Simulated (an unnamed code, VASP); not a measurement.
**EuS3: VASP beside the unnamed code**

```
Eu S
1.0
    -1.99664    1.99664    5.16540
     1.99664   -1.99664    5.16540
     1.99664    1.99664   -5.16540
Eu S
1 3
Direct
  0.00000 0.00000 0.00000
  0.50000 0.50000 0.00000
  0.25000 0.75000 0.50000
  0.75000 0.25000 0.50000
```

Alike in both runs: task single point; functional PBE; k mesh 10 × 10 × 10; occupations fermi-dirac, width 0.05 eV; collinear spin.

|  | VASP | unnamed code |
| --- | --- | --- |
| version | VASP 6.6.1 | unnamed code |
| potentials or method | VASP PAW PBE potentials, release 64 (Eu, S) | unnamed-code PAW |
| plane-wave cutoff (eV) | 520 | 420 |
| valence electrons in the cell | 35 | 35 |

|  | VASP | unnamed code | unnamed code less VASP |
| --- | --- | --- | --- |
| gap on the k mesh at the Fermi level (eV) | none | none | - |
| pressure (GPa) | -3.1 | -3.0 | +0.07 |
| traceless stress, the component that is largest in VASP (GPa) | 1.70 | 1.67 | -0.029 |
| net moment per atom (μB) | 1.53 | 1.53 | +0.002 |
| size of the moment on the site where the two differ most (μB) | 6.31 | 6.43 | +0.121 |

Site moments also hang on the region over which each program counts them. A gap of «none» marks a metal or a gap that the smearing closes. With one functional, cell and mesh, what is left measures potentials, basis and numerics.

Neither program's run includes spin-orbit coupling.

How long it took:

|  | VASP | unnamed code |
| --- | --- | --- |
| wall time | not given | 40 s |
| run on | 1 core | 2 threads |
| processor | Intel Xeon 8259CL | Intel Xeon at 2.5 GHz (Skylake/Cascade Lake) |
| launch command | `mpirun -np 1 vasp_std > vasp.out` | `dft run input.yaml --threads 2 --pin off --max-ram 5120MiB --backend cpu --events-out ev --progress --plain --runs-dir out` |

Each run was timed once on a host shared with other jobs, which can slow it. A time includes anything else that the run computed. The unnamed code was a development build. These times show the scale of the cost.
